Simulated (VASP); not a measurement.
# Fe (Im-3m) in VASP: further runs

Fe is run at these levels: revPBE; tasks: single point.

Program: VASP 6.6.1. These are calculated values, not measurements. Logs are shortened: lines on timing, memory, paths and dates and some standing lists are left out, and cuts for length are marked.

### 1 The cell of the first run

The structure is cubic, space group Im-3m (No. 229). The conventional cell has a = 2.700 Å, b = 2.700 Å, c = 2.700 Å, α = 90.00°, β = 90.00°, γ = 90.00°. Within 3.1 Å of Fe (site symmetry m-3m) lie 14 Fe at 2.34 to 2.70 Å.

### 2 Single point, revPBE (9.84 Å³/atom)

INCAR reads:

```
PREC = Accurate
ENCUT = 600
EDIFF = 1E-6
ISMEAR = -1
SIGMA = 0.1
LREAL = False
LASPH = True
NELM = 120
ALGO = Normal
ISIF = 2
LWAVE = False
LCHARG = True
GGA = RE
LELF = True
LVHAR = True
NBANDS = 10
GGA_COMPAT = False
```

KPOINTS reads:

```
regular mesh
0
Gamma
  26 26 26
```

POSCAR reads:

```
Fe
1.0
   -1.3501477577      1.3501477577      1.3501477577
    1.3501477577     -1.3501477577      1.3501477577
    1.3501477577      1.3501477577     -1.3501477577
Fe
1
Direct
    0.0000000000      0.0000000000      0.0000000000
```

Potentials or basis: VASP PAW PBE potentials, release 64 (Fe).

Command:

```console
cat potpaw_PBE.64/Fe/POTCAR > POTCAR
mpirun -np 1 vasp_std > vasp.out
```

OUTCAR:

```text
PREC = Accurate
   ENCUT = 600
   EDIFF = 1E-6
   ISMEAR = -1
   LREAL = False
   LASPH = True
   NELM = 120
   ISIF = 2
   GGA = RE

 ion  position               nearest neighbor table
   1  0.000  0.000  0.000-

  LATTYP: Found a body centered cubic cell.
 ALAT       =     2.7002955154

  Lattice vectors:

 A1 = (  -1.3501477577,   1.3501477577,   1.3501477577)
 A2 = (   1.3501477577,  -1.3501477577,   1.3501477577)
 A3 = (   1.3501477577,   1.3501477577,  -1.3501477577)

Analysis of symmetry for initial positions (statically):
=====================================================================
 Subroutine PRICEL returns:
 Original cell was already a primitive cell.

 Routine SETGRP: Setting up the symmetry group for a
 body centered cubic supercell.

 Subroutine GETGRP returns: Found 48 space group operations
 (whereof 48 operations were pure point group operations)
 out of a pool of 48 trial point group operations.

The static configuration has the point symmetry O_h .

Analysis of symmetry for dynamics (positions and initial velocities):
=====================================================================
 Subroutine PRICEL returns:
 Original cell was already a primitive cell.

 Routine SETGRP: Setting up the symmetry group for a
 body centered cubic supercell.

 Subroutine GETGRP returns: Found 48 space group operations
 (whereof 48 operations were pure point group operations)
 out of a pool of 48 trial point group operations.

The dynamic configuration has the point symmetry O_h .

 Subroutine INISYM returns: Found 48 space group operations
 (whereof 48 operations are pure point group operations),
 and found     1 'primitive' translations

----------------------------------------------------------------------------------------

                                     Primitive cell

  volume of cell :       9.8447

  direct lattice vectors                    reciprocal lattice vectors
    -1.350147758  1.350147758  1.350147758     0.000000000  0.370329838  0.370329838
     1.350147758 -1.350147758  1.350147758     0.370329838  0.000000000  0.370329838
     1.350147758  1.350147758 -1.350147758     0.370329838  0.370329838  0.000000000

  length of vectors
     2.338524514  2.338524514  2.338524514     0.523725479  0.523725479  0.523725479

  position of ions in fractional coordinates (direct lattice)
     0.000000000  0.000000000  0.000000000

  ion indices of the primitive-cell ions
   primitive index   ion index
                 1           1

----------------------------------------------------------------------------------------

 KPOINTS: regular mesh

Automatic generation of k-mesh.
 Grid dimensions read from file:
 generate k-points for:   26   26   26

 Generating k-lattice:

  Cartesian coordinates                     Fractional coordinates (reciprocal lattice)
     0.000000000  0.014243455  0.014243455     0.038461538  0.000000000  0.000000000
     0.014243455  0.000000000  0.014243455     0.000000000  0.038461538  0.000000000
     0.014243455  0.014243455  0.000000000     0.000000000  0.000000000  0.038461538

  Length of vectors
     0.020143288  0.020143288  0.020143288

  Shift w.r.t. Gamma in fractional coordinates (k-lattice)
     0.000000000  0.000000000  0.000000000

 Subroutine IBZKPT returns following result:
 ===========================================

 Found    511 irreducible k-points:

 Following reciprocal coordinates:
            Coordinates               Weight
  0.000000  0.000000  0.000000      1.000000
  0.038462  0.000000  0.000000     12.000000
  0.076923  0.000000  0.000000     12.000000
  0.115385  0.000000  0.000000     12.000000
  0.153846  0.000000  0.000000     12.000000
  0.192308  0.000000  0.000000     12.000000
[... 16 lines left out ...]
  0.346154  0.038462  0.000000     48.000000
  0.384615  0.038462 -0.000000     48.000000
 [... further k-points ...]
   k-points           NKPTS =    511   k-points in BZ     NKDIM =    511   number of bands    NBANDS=     10
   number of dos      NEDOS =    301   number of ions     NIONS =      1
   total plane-waves  NPLWV =   8000
   dimension x,y,z NGX =    20 NGY =   20 NGZ =   20
   dimension x,y,z NGXF=    40 NGYF=   40 NGZF=   40
   ions per type =               1
   NGX,Y,Z   is equivalent  to a cutoff of  14.22, 14.22, 14.22 a.u.
   NGXF,Y,Z  is equivalent  to a cutoff of  28.44, 28.44, 28.44 a.u.
 SYSTEM =  unknown system
   PREC   = accura    normal or accurate (medium, high low for compatibility)
   ISTART =      0    job   : 0-new  1-cont  2-samecut
   ICHARG =      2    charge: 1-file 2-atom 10-const
   ISPIN  =      1    spin polarized calculation?
   LNONCOLLINEAR =      F non collinear calculations
   LSORBIT =      F    spin-orbit coupling
   LASPH  =      T    aspherical Exc in radial PAW
   ENCUT  =  600.0 eV  44.10 Ry    6.64 a.u.   4.67  4.67  4.67*2*pi/ulx,y,z
   NELM   =    120;   NELMIN=  2; NELMDL= -5     # of ELM steps
   EDIFF  = 0.1E-05   stopping-criterion for ELM
   LREAL  =      F    real-space projection
   EDIFFG = 0.1E-04   stopping-criterion for IOM
   NSW    =      0    number of steps for IOM
   IBRION =     -1    ionic relax: 0-MD 1-quasi-New 2-CG
   NFREE  =      0    steps in history (QN), initial steepest desc. (CG)
   ISIF   =      2    stress and relaxation
   ISYM   =      2    0-nonsym 1-usesym 2-fastsym
   POTIM  = 0.5000    time-step for ionic-motion
   TEBEG  =    0.0;   TEEND  =   0.0 temperature during run
   PSTRESS=    0.0 pullay stress
   NELECT =       8.0000    total number of electrons
   NUPDOWN=      -1.0000    fix difference up-down
   EMIN   =  10.00;   EMAX   =-10.00  energy-range for DOS
   EFERMI =   0.00;   METHOD = LEGACY
   ISMEAR =    -1;   SIGMA  =   0.10  broadening in eV -4-tet -1-fermi 0-gaus
   EFERMI_NEDOS =   21; number of points for ismear=-14 and -15
   IALGO  =     38    algorithm
   IMIX   =      4    mixing-type and parameters
     AMIX     =   0.40;   BMIX     =  1.00
     AMIX_MAG =   1.60;   BMIX_MAG =  1.00
  volume/ion in A,a.u.               =       9.84        66.44
  Fermi-wavevector in a.u.,A,eV,Ry     =   1.527696  2.886926 31.754015  2.333854
  Thomas-Fermi vector in A             =   2.635556
   LORBIT       =      0    0 simple, 1 ext, 2 COOP (PROOUT), +10 PAW based schemes
   GGA     = RE    functional components
   LHFCALC =     F    Hartree Fock is set to
   AEXX    =    0.0000 exact exchange contribution
   IVDW    =     0    specifies the selected vdW correction
   LEPSILON=     F    determine dielectric tensor
   LRPA    =     F    only Hartree local field effects (RPA)
 non-spin polarized calculation
  energy-cutoff  :      600.00
  volume of cell :        9.84
 maximum number of plane-waves:       370
   NGX =  9   NGY =  9   NGZ =  9

 number of electron       8.0000004 magnetization

 Free energy of the ion-electron system (eV)
  ---------------------------------------------------
  ext. energy  EPLUGINS =         0.00000000
  ---------------------------------------------------
  free energy    TOTEN  =        -7.32453351 eV

  energy without entropy =       -7.22710806  energy(sigma->0) =       -7.27582078

 E-fermi :   7.5572     XC(G=0): -13.9310

 val. band max:        7.5567753600   @ k =   0.2692   0.2692   0.0385
 cond. band min:       7.5572923193   @ k =  -0.4231   0.4231   0.3462
 fundamental gap:      0.0005169592
 Fermi energy:         7.5572283407

 k-point     1 :       0.0000    0.0000    0.0000
  band No.  band energies     occupation
      1      -1.7169      2.00000
      2       5.6022      2.00000
      3       5.6022      2.00000
      4       5.6022      2.00000
      5       7.5057      1.25213
      6       7.5057      1.25212
      7      33.8221      0.00000
      8      33.8221      0.00000
      9      33.8221      0.00000
     10      40.0815      0.00000

 k-point     2 :       0.0385    0.0000    0.0000
  band No.  band energies     occupation
      1      -1.6477      2.00000
      2       5.5795      2.00000
      3       5.5998      2.00000
      4       5.6440      2.00000
      5       7.4808      1.36443
      6       7.5075      1.24381
      7      33.4535      0.00000
      8      33.7551      0.00000
      9      33.8116      0.00000
     10      39.8667      0.00000

 k-point     3 :       0.0769    0.0000    0.0000
  band No.  band energies     occupation
      1      -1.4423      2.00000
      2       5.5130      2.00000
      3       5.5895      2.00000
      4       5.7681      2.00000
      5       7.4137      1.61550
      6       7.5131      1.21731
      7      32.4912      0.00000
      8      33.5232      0.00000
      9      33.7821      0.00000
     10      39.4797      0.00000

 k-point     4 :       0.1154    0.0000    0.0000
  band No.  band energies     occupation
      1      -1.1077      2.00000
      2       5.4077      2.00000
      3       5.5633      2.00000
      4       5.9701      2.00000
      5       7.3251      1.82119
      6       7.5232      1.16856
      7      31.1587      0.00000
      8      33.0712      0.00000
      9      33.7388      0.00000
     10      39.2841      0.00000
[... 222 lines left out ...]
 k-point    22 :       0.3077    0.0385    0.0000
  band No.  band energies     occupation
      1       1.8625      2.00000
      2       4.5361      2.00000
      3       5.6363      2.00000
      4       7.3153      1.83651
      5       7.7084      0.36138
      6       8.0576      0.01334
      7      21.7215      0.00000
      8      28.4657      0.00000
      9      32.1832      0.00000
     10      33.9715      0.00000

 k-point    23 :       0.3462    0.0385    0.0000
  band No.  band energies     occupation
      1       2.1308      2.00000
      2       4.4029      2.00000
      3       6.0995      2.00000
      4       7.3996      1.65727
      5       7.7595      0.23375
      6       8.4572      0.00025
      7      20.0958      0.00000
      8      27.8734      0.00000
      9      31.4066      0.00000
     10      33.8649      0.00000

 k-point    24 :       0.3846    0.0385   -0.0000
  band No.  band energies     occupation
      1       2.2486      2.00000
      2       4.2973      2.00000
      3       6.6748      1.99971
      4       7.4742      1.39262
      5       7.8355      0.11655
      6       8.8137      0.00001
      7      18.6551      0.00000
      8      27.4105      0.00000
      9      30.7679      0.00000
     10      33.8042      0.00000

 [... further k-points ...]

------------------------ aborting loop because EDIFF is reached ----------------------------------------

  FORCE on cell =-STRESS in cart. coord.  units (eV):
  Direction    XX          YY          ZZ          XY          YZ          ZX
  --------------------------------------------------------------------------------------
  -------------------------------------------------------------------------------------
  Total        1.5091345      1.5091345      1.5091345     -0.0000000      0.0000000     -0.0000000
  in kB      245.6035564    245.6035564    245.6035564     -0.0000000      0.0000000     -0.0000000
  external PRESSURE =     245.6035564 kB  Pullay stress =       0.0000000 kB

 VOLUME and BASIS-vectors are now :
 -----------------------------------------------------------------------------
  energy-cutoff  :      600.00
  volume of cell :        9.84
      direct lattice vectors                 reciprocal lattice vectors
    -1.350147758  1.350147758  1.350147758     0.000000000  0.370329838  0.370329838
     1.350147758 -1.350147758  1.350147758     0.370329838  0.000000000  0.370329838
     1.350147758  1.350147758 -1.350147758     0.370329838  0.370329838  0.000000000

 POSITION                                       TOTAL-FORCE (eV/Angst)
 -----------------------------------------------------------------------------------
      0.00000      0.00000      0.00000        -0.000000      0.000000     -0.000000
 -----------------------------------------------------------------------------------
    total drift:                                0.000000     -0.000000      0.000000

  FREE ENERGIE OF THE ION-ELECTRON SYSTEM (eV)
  ---------------------------------------------------
  free  energy   TOTEN  =        -7.3245335082 eV

  energy  without entropy=       -7.2271080587  energy(sigma->0) =       -7.27582078
```

It used 46 s of CPU time on 1 thread of Intel(R) Xeon(R) Processor (Emerald Rapids), on a shared host.

Results:

```
Free energy            : -7.3245 eV
Pressure               : 24.6 GPa
Band gap on the k mesh : zero (bands 4 and 5 overlap by 2.34 eV)
```

Caveat: the cell stands under pressure; the PAW data sets were made with another functional, which shifts forces and pressure a little; the run has no spin polarisation. Spin polarisation is off, so any magnetic state and its effect on volume and gap are missing.

### 3 Single point, revPBE, collinear spin, ferromagnetic start

INCAR reads:

```
PREC = Accurate
ENCUT = 600
EDIFF = 1E-6
ISMEAR = -1
SIGMA = 0.1
LREAL = F
LASPH = T
NELM = 200
ALGO = Normal
ISIF = 2
LWAVE = F
LCHARG = F
ISPIN = 2
MAGMOM = -2.213 -2.213
LORBIT = 11
LMAXMIX = 4
GGA = RE
NBANDS = 19
GGA_COMPAT = F
```

KPOINTS reads:

```
Automatic mesh
0
Gamma
  6 6 6
```

POSCAR reads:

```
Fe
1.0
    2.8199927237      0.0000000000      0.0000000000
    0.0000000000      2.8199927237      0.0000000000
    0.0000000000      0.0000000000      2.8199927237
Fe
2
Direct
    0.0000000000      0.0000000000      0.0000000000
    0.5000000000      0.5000000000      0.5000000000
```

Potentials or basis: VASP PAW PBE potentials, release 64 (Fe).

Command:

```console
cat potpaw_PBE.64/Fe/POTCAR > POTCAR
mpirun -np 1 vasp_std > vasp.out
```

OUTCAR:

```text
PREC = Accurate
   ENCUT = 600
   EDIFF = 1E-6
   ISMEAR = -1
   LREAL = F
   LASPH = T
   NELM = 200
   ISIF = 2
   ISPIN = 2
   LORBIT = 11
   GGA = RE

 ion  position               nearest neighbor table
   1  0.000  0.000  0.000-   2 2.44   2 2.44   2 2.44   2 2.44   2 2.44   2 2.44   2 2.44   2 2.44

   2  0.500  0.500  0.500-   1 2.44   1 2.44   1 2.44   1 2.44   1 2.44   1 2.44   1 2.44   1 2.44

  LATTYP: Found a simple cubic cell.
 ALAT       =     2.8199927237

[... 1116 lines left out ...]
  in kB       56.3816742     56.3816742     56.3816742      0.0000000      0.0000000      0.0000000
  external PRESSURE =      56.3816742 kB  Pullay stress =       0.0000000 kB

 VOLUME and BASIS-vectors are now :
 -----------------------------------------------------------------------------
  energy-cutoff  :      600.00
  volume of cell :       22.43
      direct lattice vectors                 reciprocal lattice vectors
     2.819992724  0.000000000  0.000000000     0.354610844  0.000000000  0.000000000
     0.000000000  2.819992724  0.000000000     0.000000000  0.354610844  0.000000000
     0.000000000  0.000000000  2.819992724     0.000000000  0.000000000  0.354610844

 POSITION                                       TOTAL-FORCE (eV/Angst)
 -----------------------------------------------------------------------------------
      0.00000      0.00000      0.00000        -0.000000      0.000000     -0.000000
      1.41000      1.41000      1.41000         0.000000     -0.000000      0.000000
 -----------------------------------------------------------------------------------
    total drift:                                0.000000      0.000000     -0.000000

  FREE ENERGIE OF THE ION-ELECTRON SYSTEM (eV)
  ---------------------------------------------------
  free  energy   TOTEN  =       -15.7363829645 eV

  energy  without entropy=      -15.6847288603  energy(sigma->0) =      -15.71055591

 total charge

# of ion       s       p       d       tot
------------------------------------------
    1        0.490   0.548   6.256   7.294
    2        0.490   0.548   6.256   7.294
--------------------------------------------------
tot          0.979   1.096  12.512  14.588

 magnetization (x)

# of ion       s       p       d       tot
------------------------------------------
    1        0.018   0.069  -2.214  -2.127
    2        0.018   0.069  -2.214  -2.127
--------------------------------------------------
tot          0.036   0.138  -4.428  -4.254
```

OSZICAR:

```text
N       E                     dE             d eps       ncg     rms          rms(c)
DAV:   1     0.785747987389E+02    0.78575E+02   -0.78308E+03  1648   0.120E+03
DAV:   2    -0.138355515873E+02   -0.92410E+02   -0.81757E+02  1523   0.211E+02
DAV:   3    -0.175984268499E+02   -0.37629E+01   -0.36103E+01  1698   0.527E+01
DAV:   4    -0.176315748068E+02   -0.33148E-01   -0.33126E-01  1700   0.463E+00
DAV:   5    -0.176319338005E+02   -0.35899E-03   -0.35898E-03  1702   0.446E-01    0.160E+01
DAV:   6    -0.158674750300E+02    0.17645E+01   -0.69728E+00  1651   0.537E+01    0.745E+00
DAV:   7    -0.157570785962E+02    0.11040E+00   -0.61811E-01  1727   0.144E+01    0.465E+00
DAV:   8    -0.157491839742E+02    0.78946E-02   -0.15860E-02  1725   0.958E-01    0.213E+00
DAV:   9    -0.157360130328E+02    0.13171E-01   -0.40444E-03  2014   0.591E-01    0.519E-01
DAV:  10    -0.157363124286E+02   -0.29940E-03   -0.11485E-03  1881   0.338E-01    0.177E-01
DAV:  11    -0.157363790031E+02   -0.66575E-04   -0.17291E-04  1745   0.149E-01    0.624E-02
DAV:  12    -0.157363810827E+02   -0.20797E-05   -0.10583E-05  1624   0.358E-02    0.222E-02
DAV:  13    -0.157363824827E+02   -0.14000E-05   -0.11172E-06  1347   0.115E-02    0.539E-03
DAV:  14    -0.157363829645E+02   -0.48174E-06   -0.41294E-07   862   0.617E-03
   1 F= -.15736383E+02 E0= -.15710556E+02  d E =-.516541E-01  mag=    -4.2502
```

stdout:

```text
POSCAR found type information on POSCAR Fe
 POSCAR found :  1 types and       2 ions
 scaLAPACK will be used
 -----------------------------------------------------------------------------
|                                                                             |
|                                                                             |
|     You enforced a specific xc type in the INCAR file but a different       |
|     I HOPE YOU KNOW WHAT YOU ARE DOING!                                     |
|                                                                             |
 -----------------------------------------------------------------------------

 LDA part: xc-table for (Slater+PW92), standard interpolation
 POSCAR, INCAR and KPOINTS ok, starting setup
 FFT: planning ... GRIDC
 FFT: planning ... GRID_SOFT
 FFT: planning ... GRID
 WAVECAR not read
 entering main loop
```

It took 10 s on 1 thread of Intel Xeon 8481C, shared host; peak memory 0.15 GiB.

Results:

- Free energy: -15.7364 eV
- Pressure: 5.6 GPa
- Net moment: -4.25 μB per cell
- Site moments: Fe -2.13 μB
- Valence electrons inside the program's atomic spheres: Fe 7.29

Levels at points of the mesh, in eV from the Fermi level:
Spin up:
| k point | band 2 | band 3 | band 4 | band 5 | band 6 | band 7 | band 8 | band 9 | band 10 | band 11 |
| --- | --- | --- | --- | --- | --- | --- | --- | --- | --- | --- |
| (0.00, 0.00, 0.00) | -3.16 | -3.16 | -0.48 | -0.48 | -0.48 | 1.63 | 1.63 | 2.27 | 2.27 | 2.27 |
| (0.50, 0.00, 0.00) | -4.20 | -0.86 | -0.86 | -0.09 | -0.09 | -0.09 | -0.09 | 0.86 | 0.86 | 2.56 |
| (0.50, 0.50, 0.00) | -3.78 | -1.78 | -1.78 | 0.52 | 0.52 | 1.48 | 1.48 | 1.89 | 1.89 | 2.57 |
| (0.50, 0.50, 0.50) | -1.96 | -1.96 | -1.96 | -1.96 | -1.96 | 1.94 | 1.94 | 1.94 | 1.94 | 9.52 |
Spin down:
```csv
k point,band 7,band 8,band 9,band 10,band 11,band 12,band 13,band 14
"(0.00, 0.00, 0.00)",-1.14,-1.14,0.10,0.10,0.10,10.02,10.02,10.02
"(0.50, 0.00, 0.00)",-1.91,-1.91,-1.16,-1.16,0.20,0.20,17.25,17.25
"(0.50, 0.50, 0.00)",-0.94,-0.94,0.37,0.37,0.49,0.49,7.45,7.45
"(0.50, 0.50, 0.50)",-0.91,-0.91,-0.91,-0.91,8.69,8.69,8.69,8.69
```

Caveat: the k points lie up to 0.37 Å⁻¹ apart; the PAW data sets were made with another functional, which shifts forces and pressure a little.

The gap in the log of VASP goes by the Fermi energy; the results here count the filled bands.